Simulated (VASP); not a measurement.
## SiGe3O8: single point with PBE

The system is SiGe3O8.

```
Si Ge O
1.0
     4.81389   -3.17599    0.00000
     4.81389    3.17599    0.00000
     0.00000    0.00000    4.76008
Si Ge O
1 3 8
Direct
  0.00000 0.00000 0.00000
  0.50000 0.50000 0.00000
  0.00000 0.50000 0.50000
  0.50000 0.00000 0.50000
  0.84800 0.84800 0.29200
  0.34800 0.34800 0.29200
  0.65200 0.65200 0.70800
  0.15200 0.15200 0.70800
  0.84800 0.34800 0.20800
  0.34800 0.84800 0.20800
  0.15200 0.65200 0.79200
  0.65200 0.15200 0.79200
```

```yaml
Program: VASP 6.6.1
Task: single point
Functional: PBE
Potentials_or_basis: VASP PAW PBE potentials, release 64 (Si, Ge_d, O)
Cutoff: 600 eV
k_mesh: 4 × 4 × 4
Occupations: gaussian, width 0.1 eV
Spin: no spin polarisation
```

```yaml
Pressure: -34.5 GPa
Largest_force: 1.925 eV/Å
Band_gap_on_the_k_mesh: 0.20 eV (least direct gap 0.53 eV)
```

Forces on the atoms (eV/Å):
```
Si   0.000  0.000  0.000
Ge   0.000  0.000  0.000
Ge   0.000  0.000  0.000
Ge   0.000  0.000  0.000
O    0.072  0.000  0.042
O   -0.790  0.000  0.903
O    0.790  0.000 -0.903
O   -0.072  0.000 -0.042
O   -1.209 -0.708 -1.321
O   -1.209  0.708 -1.321
O    1.209  0.708  1.321
O    1.209 -0.708  1.321
```

Stress tensor (GPa, compression positive):
```
-32.63   0.00   1.09
  0.00 -38.32   0.00
  1.09   0.00 -32.43
```

Levels at points of the mesh, in eV from the valence-band top:
| k point | band 44 | band 45 | band 46 | band 47 | band 48 | band 49 | band 50 | band 51 |
| --- | --- | --- | --- | --- | --- | --- | --- | --- |
| (0.00, 0.00, 0.00) | -0.80 | -0.80 | -0.45 | -0.43 | 0.20 | 3.58 | 3.77 | 4.26 |
| (0.50, 0.00, 0.00) | -0.72 | -0.68 | -0.30 | -0.29 | 1.91 | 2.11 | 4.23 | 4.46 |
| (0.50, 0.50, 0.00) | -1.11 | -1.06 | -0.41 | -0.38 | 2.33 | 2.49 | 3.48 | 3.77 |
| (0.00, 0.00, 0.50) | -0.63 | -0.61 | -0.37 | -0.34 | 2.08 | 2.12 | 2.26 | 2.65 |
| (0.50, 0.00, 0.50) | -0.55 | -0.52 | -0.52 | -0.50 | 2.75 | 2.79 | 2.82 | 3.27 |
| (0.50, 0.50, 0.50) | -0.87 | -0.82 | -0.69 | -0.69 | 2.52 | 2.77 | 3.64 | 3.97 |

Run time: 8.8 min on 1 thread of Oxide Virtual Turin-like Processor, with other jobs on the host, peak memory 0.37 GiB.

Caveat: the stress differs along the axes, from -38 to -32 GPa; semilocal functionals underestimate gaps, and a narrow one can read as zero; forces of over 1 eV/Å act on the atoms, so gaps and moduli don't describe the material at rest. A k mesh can miss the band edges.
